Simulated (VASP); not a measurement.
# Li3H2 in VASP: a series of runs

The runs below take Li3H2 through single point, relaxation of cell and atoms, with PBE.

All numbers are computed with VASP 6.6.1; they aren't measurements. Logs are shortened: lines on timing, memory, paths and dates and some standing lists are left out, and cuts for length are marked.

**1. The cell of the first run**

The structure is cubic, space group Fm-3m (No. 225). The conventional cell has a = 7.600 Å, b = 7.600 Å, c = 7.600 Å, α = 90.00°, β = 90.00°, γ = 90.00°. Within 2.5 Å of Li (site symmetry 4mm) lie 2 H at 1.89 to 1.91 Å. Within 3.5 Å of H (site symmetry -43m) lie 12 Li at 2.69 Å and 8 H at 3.29 Å. H (site symmetry m-3m) has 6 Li at 1.91 Å within 2.5 Å. Within 2.5 Å of H (site symmetry m-3m) lie 6 Li at 1.89 Å.

The cell was generated, and may not be a known phase.

**2. Single point, PBE**

INCAR reads:

```
  PREC = Accurate
  ENCUT = 750
  EDIFF = 1E-6
  ISMEAR = 0
  SIGMA = 0.2
  LREAL = F
  LASPH = T
  NELM = 120
  ALGO = Normal
  ISIF = 2
  LWAVE = F
  LCHARG = T
  GGA = PE
  LELF = T
  LVHAR = T
  NBANDS = 22
  GGA_COMPAT = F
```

KPOINTS reads:

```
regular mesh
0
Gamma
  4 4 4
```

POSCAR reads:

```
Li3H2
1.0
    0.0000000000      3.7998676817      3.7998676817
    3.7998676817      0.0000000000      3.7998676817
    3.7998676817      3.7998676817      0.0000000000
Li H
6 4
Direct
    0.7490174291      0.2509825709      0.2509825709
    0.2509825709      0.7490174291      0.7490174291
    0.2509825709      0.7490174291      0.2509825709
    0.7490174291      0.2509825709      0.7490174291
    0.2509825709      0.2509825709      0.7490174291
    0.7490174291      0.7490174291      0.2509825709
    0.2500000000      0.2500000000      0.2500000000
    0.7500000000      0.7500000000      0.7500000000
    0.0000000000      0.0000000000      0.0000000000
    0.5000000000      0.5000000000      0.5000000000
```

Potentials or basis: VASP PAW PBE potentials, release 64 (Li_sv, H).

Launch:

```
cat potpaw_PBE.64/Li_sv/POTCAR potpaw_PBE.64/H/POTCAR > POTCAR
mpirun -np 1 vasp_std > vasp.out
```

OUTCAR:

```text
PREC = Accurate
   ENCUT = 750
   EDIFF = 1E-6
   ISMEAR = 0
   LREAL = F
   LASPH = T
   NELM = 120
   ISIF = 2
   GGA = PE

 ion  position               nearest neighbor table
   1  0.749  0.251  0.251-
   2  0.251  0.749  0.749-
   3  0.251  0.749  0.251-
   4  0.749  0.251  0.749-
   5  0.251  0.251  0.749-
   6  0.749  0.749  0.251-
   7  0.250  0.250  0.250-
   8  0.750  0.750  0.750-
   9  0.000  0.000  0.000-
  10  0.500  0.500  0.500-

  LATTYP: Found a face centered cubic cell.
 ALAT       =     7.5997353634

  Lattice vectors:

 A1 = (   0.0000000000,   3.7998676817,   3.7998676817)
 A2 = (   3.7998676817,   0.0000000000,   3.7998676817)
 A3 = (   3.7998676817,   3.7998676817,   0.0000000000)

Analysis of symmetry for initial positions (statically):
=====================================================================
 Subroutine PRICEL returns:
 Original cell was already a primitive cell.

 Routine SETGRP: Setting up the symmetry group for a
 face centered cubic supercell.

 Subroutine GETGRP returns: Found 48 space group operations
 (whereof 48 operations were pure point group operations)
 out of a pool of 48 trial point group operations.

The static configuration has the point symmetry O_h .

Analysis of symmetry for dynamics (positions and initial velocities):
=====================================================================
 Subroutine PRICEL returns:
 Original cell was already a primitive cell.

 Routine SETGRP: Setting up the symmetry group for a
 face centered cubic supercell.

 Subroutine GETGRP returns: Found 48 space group operations
 (whereof 48 operations were pure point group operations)
 out of a pool of 48 trial point group operations.

The dynamic configuration has the point symmetry O_h .

 Subroutine INISYM returns: Found 48 space group operations
 (whereof 48 operations are pure point group operations),
 and found     1 'primitive' translations

----------------------------------------------------------------------------------------

                                     Primitive cell

  volume of cell :     109.7325

  direct lattice vectors                    reciprocal lattice vectors
     0.000000000  3.799867682  3.799867682    -0.131583529  0.131583529  0.131583529
     3.799867682  0.000000000  3.799867682     0.131583529 -0.131583529  0.131583529
     3.799867682  3.799867682  0.000000000     0.131583529  0.131583529 -0.131583529

  length of vectors
     5.373824411  5.373824411  5.373824411     0.227909358  0.227909358  0.227909358

  position of ions in fractional coordinates (direct lattice)
     0.749017429  0.250982571  0.250982571
     0.250982571  0.749017429  0.749017429
     0.250982571  0.749017429  0.250982571
     0.749017429  0.250982571  0.749017429
     0.250982571  0.250982571  0.749017429
     0.749017429  0.749017429  0.250982571
     0.250000000  0.250000000  0.250000000
     0.750000000  0.750000000  0.750000000
     0.000000000  0.000000000  0.000000000
     0.500000000  0.500000000  0.500000000

  ion indices of the primitive-cell ions
   primitive index   ion index
                 1           1
                 2           2
                 3           3
                 4           4
                 5           5
                 6           6
                 7           7
                 8           8
                 9           9
                10          10

----------------------------------------------------------------------------------------

 KPOINTS: regular mesh

Automatic generation of k-mesh.
 Grid dimensions read from file:
 generate k-points for:    4    4    4

 Generating k-lattice:

  Cartesian coordinates                     Fractional coordinates (reciprocal lattice)
    -0.032895882  0.032895882  0.032895882     0.250000000  0.000000000  0.000000000
     0.032895882 -0.032895882  0.032895882     0.000000000  0.250000000  0.000000000
     0.032895882  0.032895882 -0.032895882     0.000000000  0.000000000  0.250000000

  Length of vectors
     0.056977339  0.056977339  0.056977339

  Shift w.r.t. Gamma in fractional coordinates (k-lattice)
     0.000000000  0.000000000  0.000000000

 Subroutine IBZKPT returns following result:
 ===========================================

 Found      8 irreducible k-points:

 Following reciprocal coordinates:
            Coordinates               Weight
  0.000000  0.000000  0.000000      1.000000
  0.250000  0.000000  0.000000      8.000000
  0.500000  0.000000  0.000000      4.000000
  0.250000  0.250000  0.000000      6.000000
  0.500000  0.250000  0.000000     24.000000
 -0.250000  0.250000  0.000000     12.000000
  0.500000  0.500000  0.000000      3.000000
 -0.250000  0.500000  0.250000      6.000000
   k-points           NKPTS =      8   k-points in BZ     NKDIM =      8   number of bands    NBANDS=     22
   number of dos      NEDOS =    301   number of ions     NIONS =     10
   total plane-waves  NPLWV = 110592
   dimension x,y,z NGX =    48 NGY =   48 NGZ =   48
   dimension x,y,z NGXF=    96 NGYF=   96 NGZF=   96
   ions per type =               6   4
   NGX,Y,Z   is equivalent  to a cutoff of  14.85, 14.85, 14.85 a.u.
   NGXF,Y,Z  is equivalent  to a cutoff of  29.70, 29.70, 29.70 a.u.
 SYSTEM =  unknown system
   PREC   = accura    normal or accurate (medium, high low for compatibility)
   ISTART =      0    job   : 0-new  1-cont  2-samecut
   ICHARG =      2    charge: 1-file 2-atom 10-const
   ISPIN  =      1    spin polarized calculation?
   LNONCOLLINEAR =      F non collinear calculations
   LSORBIT =      F    spin-orbit coupling
   LASPH  =      T    aspherical Exc in radial PAW
   ENCUT  =  750.0 eV  55.12 Ry    7.42 a.u.  12.00 12.00 12.00*2*pi/ulx,y,z
   NELM   =    120;   NELMIN=  2; NELMDL= -5     # of ELM steps
   EDIFF  = 0.1E-05   stopping-criterion for ELM
   LREAL  =      F    real-space projection
   EDIFFG = 0.1E-04   stopping-criterion for IOM
   NSW    =      0    number of steps for IOM
   IBRION =     -1    ionic relax: 0-MD 1-quasi-New 2-CG
   NFREE  =      0    steps in history (QN), initial steepest desc. (CG)
   ISIF   =      2    stress and relaxation
   ISYM   =      2    0-nonsym 1-usesym 2-fastsym
   POTIM  = 0.5000    time-step for ionic-motion
   TEBEG  =    0.0;   TEEND  =   0.0 temperature during run
   PSTRESS=    0.0 pullay stress
   NELECT =      22.0000    total number of electrons
   NUPDOWN=      -1.0000    fix difference up-down
   EMIN   =  10.00;   EMAX   =-10.00  energy-range for DOS
   EFERMI =   0.00;   METHOD = LEGACY
   ISMEAR =     0;   SIGMA  =   0.20  broadening in eV -4-tet -1-fermi 0-gaus
   EFERMI_NEDOS =   21; number of points for ismear=-14 and -15
   IALGO  =     38    algorithm
   IMIX   =      4    mixing-type and parameters
     AMIX     =   0.40;   BMIX     =  1.00
     AMIX_MAG =   1.60;   BMIX_MAG =  1.00
  volume/ion in A,a.u.               =      10.97        74.05
  Fermi-wavevector in a.u.,A,eV,Ry     =   0.958158  1.810657 12.491064  0.918067
  Thomas-Fermi vector in A             =   2.087241
   LORBIT       =      0    0 simple, 1 ext, 2 COOP (PROOUT), +10 PAW based schemes
   GGA     = PE    functional components
   LHFCALC =     F    Hartree Fock is set to
   AEXX    =    0.0000 exact exchange contribution
   IVDW    =     0    specifies the selected vdW correction
   LEPSILON=     F    determine dielectric tensor
   LRPA    =     F    only Hartree local field effects (RPA)
 non-spin polarized calculation
 Gauss-broadening in eV      SIGMA  =   0.20
  energy-cutoff  :      750.00
  volume of cell :      109.73
 maximum number of plane-waves:      5124
   NGX = 23   NGY = 23   NGZ = 23

 number of electron      21.9999999 magnetization

 Free energy of the ion-electron system (eV)
  ---------------------------------------------------
  ext. energy  EPLUGINS =         0.00000000
  ---------------------------------------------------
  free energy    TOTEN  =       -24.40789889 eV

  energy without entropy =      -24.33163476  energy(sigma->0) =      -24.36976683

 E-fermi :   2.4815     XC(G=0):  -7.8947

 val. band max:        2.3955213478   @ k =   0.0000   0.0000   0.0000
 cond. band min:       2.5469288986   @ k =  -0.2500   0.2500   0.0000
 fundamental gap:      0.1514075508
 Fermi energy:         2.4814918240

 k-point     1 :       0.0000    0.0000    0.0000
  band No.  band energies     occupation
      1     -45.2627      2.00000
      2     -45.2105      2.00000
      3     -45.2105      2.00000
      4     -45.2105      2.00000
      5     -45.1868      2.00000
      6     -45.1868      2.00000
[... 14 lines left out ...]
     21       8.6142      0.00000
     22       8.6142      0.00000

 k-point     2 :       0.2500    0.0000    0.0000
  band No.  band energies     occupation
      1     -45.2551      2.00000
      2     -45.2181      2.00000
      3     -45.2071      2.00000
      4     -45.2071      2.00000
      5     -45.1903      2.00000
      6     -45.1903      2.00000
[... 14 lines left out ...]
     21       8.6567      0.00000
     22       8.6567      0.00000

 k-point     3 :       0.5000    0.0000    0.0000
  band No.  band energies     occupation
      1     -45.2377      2.00000
      2     -45.2356      2.00000
      3     -45.1992      2.00000
      4     -45.1992      2.00000
      5     -45.1982      2.00000
      6     -45.1982      2.00000
[... 14 lines left out ...]
     21       8.4785      0.00000
     22       8.5046      0.00000

 k-point     4 :       0.2500    0.2500    0.0000
  band No.  band energies     occupation
      1     -45.2528      2.00000
      2     -45.2109      2.00000
      3     -45.2107      2.00000
      4     -45.2107      2.00000
      5     -45.1961      2.00000
      6     -45.1866      2.00000
[... 14 lines left out ...]
     21       8.0980      0.00000
     22       9.6710      0.00000

 k-point     5 :       0.5000    0.2500    0.0000
  band No.  band energies     occupation
      1     -45.2391      2.00000
      2     -45.2257      2.00000
      3     -45.2074      2.00000
      4     -45.2056      2.00000
      5     -45.2003      2.00000
      6     -45.1900      2.00000
[... 14 lines left out ...]
     21       9.0330      0.00000
     22       9.1101      0.00000

 k-point     6 :      -0.2500    0.2500    0.0000
  band No.  band energies     occupation
      1     -45.2440      2.00000
      2     -45.2237      2.00000
      3     -45.2110      2.00000
      4     -45.1993      2.00000
      5     -45.1982      2.00000
      6     -45.1919      2.00000
[... 14 lines left out ...]
     21       8.9158      0.00000
     22      10.0566      0.00000

 k-point     7 :       0.5000    0.5000    0.0000
  band No.  band energies     occupation
      1     -45.2371      2.00000
      2     -45.2114      2.00000
      3     -45.2113      2.00000
      4     -45.2109      2.00000
      5     -45.2109      2.00000
      6     -45.1865      2.00000
[... 14 lines left out ...]
     21       7.7025      0.00000
     22       8.8355      0.00000

 k-point     8 :      -0.2500    0.5000    0.2500
  band No.  band energies     occupation
      1     -45.2306      2.00000
      2     -45.2280      2.00000
      3     -45.2112      2.00000
      4     -45.2112      2.00000
      5     -45.1938      2.00000
      6     -45.1934      2.00000
[... 14 lines left out ...]
     21       8.3454      0.00000
     22       8.3532      0.00000

------------------------ aborting loop because EDIFF is reached ----------------------------------------

  FORCE on cell =-STRESS in cart. coord.  units (eV):
  Direction    XX          YY          ZZ          XY          YZ          ZX
  --------------------------------------------------------------------------------------
  -------------------------------------------------------------------------------------
  Total       -0.0592548     -0.0592548     -0.0592548      0.0000000      0.0000000     -0.0000000
  in kB       -0.8651650     -0.8651650     -0.8651650      0.0000000      0.0000000     -0.0000000
  external PRESSURE =      -0.8651650 kB  Pullay stress =       0.0000000 kB

 VOLUME and BASIS-vectors are now :
 -----------------------------------------------------------------------------
  energy-cutoff  :      750.00
  volume of cell :      109.73
      direct lattice vectors                 reciprocal lattice vectors
     0.000000000  3.799867682  3.799867682    -0.131583529  0.131583529  0.131583529
     3.799867682  0.000000000  3.799867682     0.131583529 -0.131583529  0.131583529
     3.799867682  3.799867682  0.000000000     0.131583529  0.131583529 -0.131583529

 POSITION                                       TOTAL-FORCE (eV/Angst)
 -----------------------------------------------------------------------------------
      1.90740      3.79987      3.79987        -0.068332      0.000000     -0.000000
      5.69233      3.79987      3.79987         0.068332      0.000000     -0.000000
      3.79987      1.90740      3.79987        -0.000000     -0.068332     -0.000000
      3.79987      5.69233      3.79987        -0.000000      0.068332     -0.000000
      3.79987      3.79987      1.90740        -0.000000      0.000000     -0.068332
      3.79987      3.79987      5.69233        -0.000000      0.000000      0.068332
      1.89993      1.89993      1.89993         0.000000      0.000000     -0.000000
      5.69980      5.69980      5.69980        -0.000000      0.000000     -0.000000
      0.00000      0.00000      0.00000         0.000000      0.000000     -0.000000
      3.79987      3.79987      3.79987         0.000000      0.000000     -0.000000
 -----------------------------------------------------------------------------------
    total drift:                                0.000000      0.000000      0.000000

  FREE ENERGIE OF THE ION-ELECTRON SYSTEM (eV)
  ---------------------------------------------------
  free  energy   TOTEN  =       -24.4078988881 eV

  energy  without entropy=      -24.3316347629  energy(sigma->0) =      -24.36976683
```

It took 84 s on 1 thread of Intel Xeon 8481C, shared host; peak memory 0.31 GiB.

Results:

* Free energy: -24.4079 eV
* Pressure: -0.1 GPa
* Largest force: 0.068 eV/Å
* Band gap on the k mesh: zero (bands 11 and 12 overlap by 1.19 eV)

Forces on the atoms (eV/Å):
```
Li  -0.068  0.000  0.000
Li   0.068  0.000  0.000
Li   0.000 -0.068  0.000
Li   0.000  0.068  0.000
Li   0.000  0.000 -0.068
Li   0.000  0.000  0.068
H    0.000  0.000  0.000
H    0.000  0.000  0.000
H    0.000  0.000  0.000
H    0.000  0.000  0.000
```

**3. Single point, PBE**

INCAR reads:

```
PREC = Accurate
ENCUT = 750
EDIFF = 1E-6
ISMEAR = 0
SIGMA = 0.2
LREAL = False
LASPH = True
NELM = 120
ALGO = Normal
ISIF = 2
LWAVE = False
LCHARG = True
GGA = PE
LELF = True
LVHAR = True
NBANDS = 14
GGA_COMPAT = False
```

KPOINTS reads:

```
regular mesh
0
Gamma
  5 5 5
```

POSCAR reads:

```
Li3H2
1.0
    3.7980302737      0.0000000000      0.0000000000
    0.0000000000      3.7980302737      0.0000000000
    0.0000000000      0.0000000000      3.7980302737
Li H
3 2
Direct
    0.5000000000      0.0000000000      0.0000000000
    0.0000000000      0.5000000000      0.0000000000
    0.0000000000      0.0000000000      0.5000000000
    0.5000000000      0.5000000000      0.5000000000
    0.0000000000      0.0000000000      0.0000000000
```

Potentials or basis: VASP PAW PBE potentials, release 64 (Li_sv, H).

Launch:

```
cat potpaw_PBE.64/Li_sv/POTCAR potpaw_PBE.64/H/POTCAR > POTCAR
mpirun -np 1 vasp_std > vasp.out
```

Run time: 9.5 s. Hardware: 1 thread of Intel Xeon (Emerald Rapids), shared host; peak memory 0.19 GiB.

Results (log left out):

* Free energy: -12.1524 eV
* Pressure: 0.2 GPa
* Band gap on the k mesh: zero (an odd number of electrons rules out a gap without spin polarisation)

Levels at points of the mesh, in eV from the Fermi level:
```tsv
k point	band 2	band 3	band 4	band 5	band 6	band 7	band 8	band 9
(0.00, 0.00, 0.00)	-47.68	-47.68	-7.57	-3.28	1.20	1.20	1.20	6.04
```

**4. Relaxation of cell and atoms, PBE**

INCAR reads:

```
PREC     = Accurate       # precision mode
ENCUT    = 750            # plane-wave cutoff, eV
EDIFF    = 1E-7           # SCF threshold, eV
ISMEAR   = 0              # smearing method
SIGMA    = 0.2            # smearing width, eV
LREAL    = F              # projectors in reciprocal space
LASPH    = T              # aspherical terms in the spheres
NELM     = 120            # most SCF steps
ALGO     = Normal         # electronic algorithm
ISIF     = 3              # what is computed and relaxed
LWAVE    = F              # write WAVECAR
LCHARG   = F              # write CHGCAR
GGA      = PE             # functional
IBRION   = 2              # ionic algorithm
NSW      = 36             # ionic steps
EDIFFG   = -0.08          # ionic threshold
GGA_COMPAT= F            
NELMIN   = 4
```

KPOINTS reads:

```
Automatic mesh
0
Gamma
  5 5 5
```

POSCAR: that of step 3 with these lines changed.

```diff
@@ -2,5 +2,5 @@
 1.0
-    3.7980302737      0.0000000000      0.0000000000
-    0.0000000000      3.7980302737      0.0000000000
-    0.0000000000      0.0000000000      3.7980302737
+    3.6260996200      0.0000000000      0.0000000000
+    0.0000000000      3.6260996200      0.0000000000
+    0.0000000000      0.0000000000      3.6260996200
 Li H
```

Launch:

```
cat potpaw_PBE.64/Li_sv/POTCAR potpaw_PBE.64/H/POTCAR > POTCAR
mpirun -np 1 vasp_std > vasp.out
```

It took 21 s on 1 thread of Intel Xeon 8481C, shared host; peak memory 0.17 GiB.

It converged, with:

```
Free energy                           : -12.1438 eV
Relaxed volume                        : 10.87 Å³/atom
Relaxed cell                          : a = 3.788 Å, b = 3.788 Å, c = 3.788 Å, α = 90.00°, β = 90.00°, γ = 90.00°
Space group after relaxing (to 0.1 Å) : Pm-3m (No. 221)
Energy gained by relaxing             : 17.8 meV/atom
Ionic steps                           : 3
Pressure after relaxing               : 0.3 GPa
Band gap on the k mesh                : zero (an odd number of electrons rules out a gap without spin polarisation)
```

Step by step:
| step | energy change (eV) | largest force (eV/Å) | pressure (GPa) | volume (Å³) |
| --- | --- | --- | --- | --- |
| 1 | 0.0000 | 0.0000 | 4.36 | 47.68 |
| 2 | -0.0415 | 0.0000 | 3.02 | 49.49 |
| 3 | -0.0889 | 0.0000 | 0.29 | 54.34 |

Final structure:
```xyz
5
Lattice="3.7877 0.0000 0.0000 0.0000 3.7877 0.0000 0.0000 0.0000 3.7877" Properties=species:S:1:pos:R:3 pbc="T T T"
Li    1.8938    0.0000    0.0000
Li    0.0000    1.8938    0.0000
Li    0.0000    0.0000    1.8938
H     1.8938    1.8938    1.8938
H     0.0000    0.0000    0.0000
```

Levels at points of the mesh, in eV from the Fermi level:
```tsv
k point	band 3	band 4	band 5	band 6	band 7	band 8
(0.00, 0.00, 0.00)	-47.68	-7.60	-3.29	1.20	1.20	1.20
```

**5. The runs side by side**

```csv
task,cell,k mesh,gap on the mesh (eV),pressure (GPa)
single point,"a = 5.374 Å, angles 60.0°, 10 atoms, atomic positions A",4 × 4 × 4,none,-0.1
single point,"a = 3.798 Å, 5 atoms, atomic positions B",5 × 5 × 5,none,0.2
relaxation of cell and atoms,"relaxed from a = 3.626 Å, 5 atoms, atomic positions B",5 × 5 × 5,none,0.3
```

Alike in all rows: level PBE; potentials or basis VASP PAW PBE potentials, release 64 (Li_sv, H); no spin polarisation; cutoff (eV) 750; smearing gaussian 0.2 eV.

Absolute energies hang on the potentials; compare differences alone.

The gap in the log of VASP goes by the Fermi energy; the results here count the filled bands.